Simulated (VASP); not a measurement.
# Al (Amm2) in VASP: single point with PBEsol+D3(BJ)

Aim: the single point of Al with PBEsol+D3(BJ).

All numbers are computed with VASP 6.6.1; they aren't measurements. Logs are shortened: lines on timing, memory, paths and dates and some standing lists are left out, and cuts for length are marked.

### 1 The cell of the first run

The structure is orthorhombic, space group Amm2 (No. 38). The conventional cell has a = 9.107 Å, b = 2.775 Å, c = 4.806 Å, α = 90.00°, β = 90.00°, γ = 90.00°. Al (site symmetry m) has 12 Al at 2.75 to 2.87 Å within 3.6 Å. Al (site symmetry mm2) has 12 Al at 2.75 to 2.87 Å within 3.6 Å. Al (site symmetry mm2) has 12 Al at 2.77 to 2.78 Å within 3.7 Å.

### 2 Single point, PBEsol+D3(BJ)

The input, INCAR:

```
  ALGO = Normal
  EDIFF = 1E-6
  ENCUT = 500
  GGA = PS
  GGA_COMPAT = F
  ISIF = 2
  ISMEAR = -5
  IVDW = 12
  LASPH = T
  LCHARG = F
  LREAL = F
  LWAVE = F
  NBANDS = 14
  NELM = 120
  PREC = Accurate
  SIGMA = 0.15
```

The input, KPOINTS:

```
k-points
0
Gamma
  18 18 6
```

The input, POSCAR:

```
Al
1.0
    2.7749349731      0.0000000000      0.0000000000
   -1.3874674866      2.4031641806      0.0000000000
    0.0000000000      0.0000000000      9.1065785902
Al
4
Direct
    0.0000000000      0.0000000000      0.0000000000
    0.3620454790      0.7240909580      0.2500000000
    0.0000000000      0.0000000000      0.5000000000
    0.6666666667      0.3333333333      0.7500000000
```

Potentials or basis: VASP PAW PBE potentials, release 64 (Al).

On the command line:

```sh
> cat potpaw_PBE.64/Al/POTCAR > POTCAR
> mpirun -np 1 vasp_std > vasp.out
```

OUTCAR:

```text
EDIFF = 1E-6
   ENCUT = 500
   GGA = PS
   ISIF = 2
   ISMEAR = -5
   IVDW = 12
   LASPH = T
   LREAL = F
   NELM = 120
   PREC = Accurate
 IVDW          = 12

 ion  position               nearest neighbor table
   1  0.000  0.000  0.000-   2 2.75   2 2.75   4 2.78   4 2.78   4 2.78   2 2.87
   2  0.362  0.724  0.250-   1 2.75   3 2.75   1 2.75   3 2.75   1 2.87   3 2.87
   3  0.000  0.000  0.500-   2 2.75   2 2.75   4 2.78   4 2.78   4 2.78   2 2.87
   4  0.667  0.333  0.750-   1 2.78   3 2.78   1 2.78   3 2.78   1 2.78   3 2.78

  LATTYP: Found a hexagonal cell.
 ALAT       =     2.7749349731
 C/A-ratio  =     3.2817268435

  Lattice vectors:

 A1 = (   2.7749349731,   0.0000000000,   0.0000000000)
 A2 = (  -1.3874674866,   2.4031641806,   0.0000000000)
 A3 = (   0.0000000000,   0.0000000000,   9.1065785902)

Analysis of symmetry for initial positions (statically):
=====================================================================
 Subroutine PRICEL returns:
 Original cell was already a primitive cell.

 Routine SETGRP: Setting up the symmetry group for a
 hexagonal supercell.

 Subroutine GETGRP returns: Found  4 space group operations
 (whereof  2 operations were pure point group operations)
 out of a pool of 24 trial point group operations.

The static configuration has the point symmetry C_1h.
 The point group associated with its full space group is C_2v.

Analysis of symmetry for dynamics (positions and initial velocities):
=====================================================================
 Subroutine PRICEL returns:
 Original cell was already a primitive cell.

 Routine SETGRP: Setting up the symmetry group for a
 hexagonal supercell.

 Subroutine GETGRP returns: Found  4 space group operations
 (whereof  2 operations were pure point group operations)
 out of a pool of 24 trial point group operations.

The dynamic configuration has the point symmetry C_1h.
 The point group associated with its full space group is C_2v.

 Subroutine INISYM returns: Found  4 space group operations
 (whereof  2 operations are pure point group operations),
 and found     1 'primitive' translations

----------------------------------------------------------------------------------------

                                     Primitive cell

  volume of cell :      60.7284

  direct lattice vectors                    reciprocal lattice vectors
     2.774934973  0.000000000  0.000000000     0.360368805  0.208059027  0.000000000
    -1.387467487  2.403164181  0.000000000     0.000000000  0.416118053  0.000000000
     0.000000000  0.000000000  9.106578590     0.000000000  0.000000000  0.109810725

  length of vectors
     2.774934973  2.774934973  9.106578590     0.416118053  0.416118053  0.109810725

  position of ions in fractional coordinates (direct lattice)
     0.000000000  0.000000000  0.000000000
     0.362045479  0.724090958  0.250000000
     0.000000000  0.000000000  0.500000000
     0.666666667  0.333333333  0.750000000

  ion indices of the primitive-cell ions
   primitive index   ion index
                 1           1
                 2           2
                 3           3
                 4           4

----------------------------------------------------------------------------------------

 KPOINTS: k-points

Automatic generation of k-mesh.
 Grid dimensions read from file:
 generate k-points for:   18   18    6

 Generating k-lattice:

  Cartesian coordinates                     Fractional coordinates (reciprocal lattice)
     0.020020489  0.011558835  0.000000000     0.055555556 -0.000000000  0.000000000
     0.000000000  0.023117670  0.000000000     0.000000000  0.055555556  0.000000000
     0.000000000  0.000000000  0.018301788     0.000000000  0.000000000  0.166666667

  Length of vectors
     0.023117670  0.023117670  0.018301788

  Shift w.r.t. Gamma in fractional coordinates (k-lattice)
     0.000000000  0.000000000  0.000000000

 TETIRR: Found   4914 inequivalent tetrahedra from    11664

 Subroutine IBZKPT returns following result:
 ===========================================

 Found    364 irreducible k-points:

 Following reciprocal coordinates:
            Coordinates               Weight
  0.000000  0.000000  0.000000      1.000000
  0.055556 -0.000000  0.000000      4.000000
  0.000000  0.055556  0.000000      2.000000
  0.111111 -0.000000  0.000000      4.000000
  0.000000  0.111111  0.000000      2.000000
  0.166667 -0.000000  0.000000      4.000000
[... 16 lines left out ...]
 -0.055556  0.166667  0.000000      4.000000
 -0.166667  0.111111  0.000000      4.000000
 [... further k-points ...]
   k-points           NKPTS =    364   k-points in BZ     NKDIM =    364   number of bands    NBANDS=     14
   number of dos      NEDOS =    301   number of ions     NIONS =      4
   total plane-waves  NPLWV =  28000
   dimension x,y,z NGX =    20 NGY =   20 NGZ =   70
   dimension x,y,z NGXF=    40 NGYF=   40 NGZF=  140
   ions per type =               4
   NGX,Y,Z   is equivalent  to a cutoff of  11.98, 11.98, 12.78 a.u.
   NGXF,Y,Z  is equivalent  to a cutoff of  23.96, 23.96, 25.56 a.u.
 SYSTEM =  unknown system
   PREC   = accura    normal or accurate (medium, high low for compatibility)
   ISTART =      0    job   : 0-new  1-cont  2-samecut
   ICHARG =      2    charge: 1-file 2-atom 10-const
   ISPIN  =      1    spin polarized calculation?
   LNONCOLLINEAR =      F non collinear calculations
   LSORBIT =      F    spin-orbit coupling
   LASPH  =      T    aspherical Exc in radial PAW
   ENCUT  =  500.0 eV  36.75 Ry    6.06 a.u.   5.06  5.06 16.60*2*pi/ulx,y,z
   NELM   =    120;   NELMIN=  2; NELMDL= -5     # of ELM steps
   EDIFF  = 0.1E-05   stopping-criterion for ELM
   LREAL  =      F    real-space projection
   EDIFFG = 0.1E-04   stopping-criterion for IOM
   NSW    =      0    number of steps for IOM
   IBRION =     -1    ionic relax: 0-MD 1-quasi-New 2-CG
   NFREE  =      0    steps in history (QN), initial steepest desc. (CG)
   ISIF   =      2    stress and relaxation
   ISYM   =      2    0-nonsym 1-usesym 2-fastsym
   POTIM  = 0.5000    time-step for ionic-motion
   TEBEG  =    0.0;   TEEND  =   0.0 temperature during run
   PSTRESS=    0.0 pullay stress
   NELECT =      12.0000    total number of electrons
   NUPDOWN=      -1.0000    fix difference up-down
   EMIN   =  10.00;   EMAX   =-10.00  energy-range for DOS
   EFERMI =   0.00;   METHOD = LEGACY
   ISMEAR =    -5;   SIGMA  =   0.15  broadening in eV -4-tet -1-fermi 0-gaus
   EFERMI_NEDOS =   21; number of points for ismear=-14 and -15
   IALGO  =     38    algorithm
   IMIX   =      4    mixing-type and parameters
     AMIX     =   0.40;   BMIX     =  1.00
     AMIX_MAG =   1.60;   BMIX_MAG =  1.00
  volume/ion in A,a.u.               =      15.18       102.45
  Fermi-wavevector in a.u.,A,eV,Ry     =   0.953538  1.801926 12.370894  0.909235
  Thomas-Fermi vector in A             =   2.082202
   LORBIT       =      0    0 simple, 1 ext, 2 COOP (PROOUT), +10 PAW based schemes
   GGA     = PS    functional components
   LHFCALC =     F    Hartree Fock is set to
   AEXX    =    0.0000 exact exchange contribution
   IVDW    =    12    specifies the selected vdW correction
   LEPSILON=     F    determine dielectric tensor
   LRPA    =     F    only Hartree local field effects (RPA)
 non-spin polarized calculation
 Fermi weights with tetrahedron method with Bloechl corrections
  energy-cutoff  :      500.00
  volume of cell :       60.73
 maximum number of plane-waves:      1564
   NGX = 11   NGY = 11   NGZ = 33

 number of electron      12.0000000 magnetization

 Free energy of the ion-electron system (eV)
  ---------------------------------------------------
  ext. energy  EPLUGINS =         0.00000000
  ---------------------------------------------------
  free energy    TOTEN  =       -16.22359286 eV

  energy without entropy =      -16.22359286  energy(sigma->0) =      -16.22359286

 E-fermi :   8.8426     XC(G=0): -10.5648

 val. band max:        9.0163339991   @ k =   0.5000  -0.0000   0.1667
 cond. band min:       8.6351063394   @ k =   0.3889  -0.0000   0.0000
 fundamental gap:     -0.3812276597
 Fermi energy:         8.8426404136

 k-point     1 :       0.0000    0.0000    0.0000
  band No.  band energies     occupation
      1      -2.8744      2.00000
      2      -1.1031      2.00000
      3      -1.1021      2.00000
      4       3.8872      2.00000
      5       4.2877      2.00000
      6      12.3479      0.00000
      7      12.3607      0.00000
      8      20.2134      0.00000
      9      20.2350      0.00000
     10      20.3015      0.00000
     11      20.3133      0.00000
     12      21.1372      0.00000
     13      21.2396      0.00000
     14      21.3774      0.00000

 k-point     2 :       0.0556   -0.0000    0.0000
  band No.  band energies     occupation
      1      -2.7954      2.00000
      2      -1.0251      2.00000
      3      -1.0241      2.00000
      4       3.9600      2.00000
      5       4.3642      2.00000
      6      12.4098      0.00000
      7      12.4252      0.00000
      8      18.4872      0.00000
      9      19.1427      0.00000
     10      19.8372      0.00000
     11      19.9166      0.00000
     12      20.3320      0.00000
     13      20.5790      0.00000
     14      20.6405      0.00000

 k-point     3 :       0.0000    0.0556    0.0000
  band No.  band energies     occupation
      1      -2.7954      2.00000
      2      -1.0251      2.00000
      3      -1.0241      2.00000
      4       3.9599      2.00000
      5       4.3644      2.00000
      6      12.4085      0.00000
      7      12.4245      0.00000
      8      18.4727      0.00000
      9      19.1308      0.00000
     10      19.7859      0.00000
     11      19.9151      0.00000
     12      20.4792      0.00000
     13      20.5403      0.00000
     14      20.5724      0.00000

 k-point     4 :       0.1111   -0.0000    0.0000
  band No.  band energies     occupation
      1      -2.5586      2.00000
      2      -0.7915      2.00000
      3      -0.7906      2.00000
      4       4.1782      2.00000
      5       4.5929      2.00000
      6      12.5848      0.00000
      7      12.6133      0.00000
      8      16.3522      0.00000
      9      17.7410      0.00000
     10      17.8340      0.00000
     11      18.1505      0.00000
     12      19.4563      0.00000
     13      19.6225      0.00000
     14      19.7587      0.00000

 k-point     5 :       0.0000    0.1111    0.0000
  band No.  band energies     occupation
      1      -2.5586      2.00000
      2      -0.7915      2.00000
      3      -0.7906      2.00000
      4       4.1781      2.00000
      5       4.5934      2.00000
      6      12.5769      0.00000
      7      12.6095      0.00000
      8      16.3490      0.00000
      9      17.7128      0.00000
     10      17.8429      0.00000
     11      18.1330      0.00000
[... 276 lines left out ...]
 k-point    22 :       0.1111    0.0556    0.0000
  band No.  band energies     occupation
      1      -2.3222      2.00000
      2      -0.5583      2.00000
      3      -0.5575      2.00000
      4       4.3963      2.00000
      5       4.8202      2.00000
      6      12.7298      0.00000
      7      12.7886      0.00000
      8      15.3400      0.00000
      9      16.4200      0.00000
     10      16.7385      0.00000
     11      16.7727      0.00000
     12      18.0590      0.00000
     13      18.2541      0.00000
     14      20.3552      0.00000

 k-point    23 :      -0.0556    0.1667    0.0000
  band No.  band energies     occupation
      1      -2.3222      2.00000
      2      -0.5583      2.00000
      3      -0.5575      2.00000
      4       4.3962      2.00000
      5       4.8207      2.00000
      6      12.7186      0.00000
      7      12.7843      0.00000
      8      15.3529      0.00000
      9      16.4315      0.00000
     10      16.7332      0.00000
     11      16.7584      0.00000
     12      18.0840      0.00000
     13      18.2292      0.00000
     14      20.2792      0.00000

 k-point    24 :      -0.1667    0.1111    0.0000
  band No.  band energies     occupation
      1      -2.3222      2.00000
      2      -0.5583      2.00000
      3      -0.5576      2.00000
      4       4.3965      2.00000
      5       4.8195      2.00000
      6      12.7384      0.00000
      7      12.7925      0.00000
      8      15.3461      0.00000
      9      16.4374      0.00000
     10      16.7774      0.00000
     11      16.7801      0.00000
     12      18.0665      0.00000
     13      18.1581      0.00000
     14      20.2485      0.00000

 [... further k-points ...]

------------------------ aborting loop because EDIFF is reached ----------------------------------------

 Edisp (eV)   -1.38199

 E8    (eV) :    -0.9307

  FORCE on cell =-STRESS in cart. coord.  units (eV):
  Direction    XX          YY          ZZ          XY          YZ          ZX
  --------------------------------------------------------------------------------------
  -------------------------------------------------------------------------------------
  Total       1.09411     0.92586     1.01220    -0.00000     0.00000     0.00000
  in kB      28.86551    24.42679    26.70464    -0.00000     0.00000     0.00000
  external pressure =       26.67 kB  Pullay stress =        0.00 kB

 VOLUME and BASIS-vectors are now :
 -----------------------------------------------------------------------------
  energy-cutoff  :      500.00
  volume of cell :       60.73
      direct lattice vectors                 reciprocal lattice vectors
     2.774934973  0.000000000  0.000000000     0.360368805  0.208059027  0.000000000
    -1.387467487  2.403164181  0.000000000     0.000000000  0.416118053  0.000000000
     0.000000000  0.000000000  9.106578590     0.000000000  0.000000000  0.109810725

 POSITION                                       TOTAL-FORCE (eV/Angst)
 -----------------------------------------------------------------------------------
      0.00000      0.00000      0.00000        -0.000000      0.077930     -0.013772
     -0.00000      1.74011      2.27664         0.000000     -0.177519     -0.000000
      0.00000      0.00000      4.55329        -0.000000      0.077930      0.013772
      1.38747      0.80105      6.82993        -0.000000      0.021659     -0.000000
 -----------------------------------------------------------------------------------
    total drift:                               -0.000000      0.000007      0.000000

  FREE ENERGIE OF THE ION-ELECTRON SYSTEM (eV)
  ---------------------------------------------------
  free  energy   TOTEN  =       -17.6055836142 eV

  energy  without entropy=      -17.6055836142  energy(sigma->0) =      -17.60558361
```

Run time: 2.8 min. Hardware: 1 thread of Intel Xeon (Emerald Rapids), shared host; peak memory 0.35 GiB.

Results:

| Item | Value |
| --- | --- |
| Free energy | -17.6056 eV |
| Pressure | 2.7 GPa |
| Largest force | 0.178 eV/Å |
| Band gap on the k mesh | zero (bands 6 and 7 overlap by 5.68 eV) |
| Dispersion energy per atom | -0.345 eV |

Forces in eV/Å, atoms in the order of the input:
```
Al   0.000  0.078 -0.014
Al   0.000 -0.178  0.000
Al   0.000  0.078  0.014
Al   0.000  0.022  0.000
```

Levels at points of the mesh, in eV from the Fermi level:
```tsv
k point	band 3	band 4	band 5	band 6	band 7	band 8	band 9	band 10
(0.00, 0.00, 0.00)	-9.94	-4.96	-4.55	3.51	3.52	11.37	11.39	11.46
(0.50, 0.00, 0.00)	-4.16	-4.13	-3.37	-3.34	0.82	1.16	1.47	1.77
(0.00, 0.50, 0.00)	-4.11	-4.07	-3.45	-3.41	0.73	1.29	1.36	1.84
(0.00, 0.00, 0.50)	-7.76	-7.76	-0.97	-0.97	8.55	8.57	11.69	11.70
(0.50, 0.00, 0.50)	-5.03	-5.02	-1.92	-1.91	-1.27	-1.26	4.76	4.79
(0.00, 0.50, 0.50)	-5.01	-5.00	-1.99	-1.99	-1.24	-1.21	4.75	4.77
```

Caveat: the PAW data sets were made with another functional, which shifts forces and pressure a little; tetrahedron occupations give inexact forces and stress in metals.
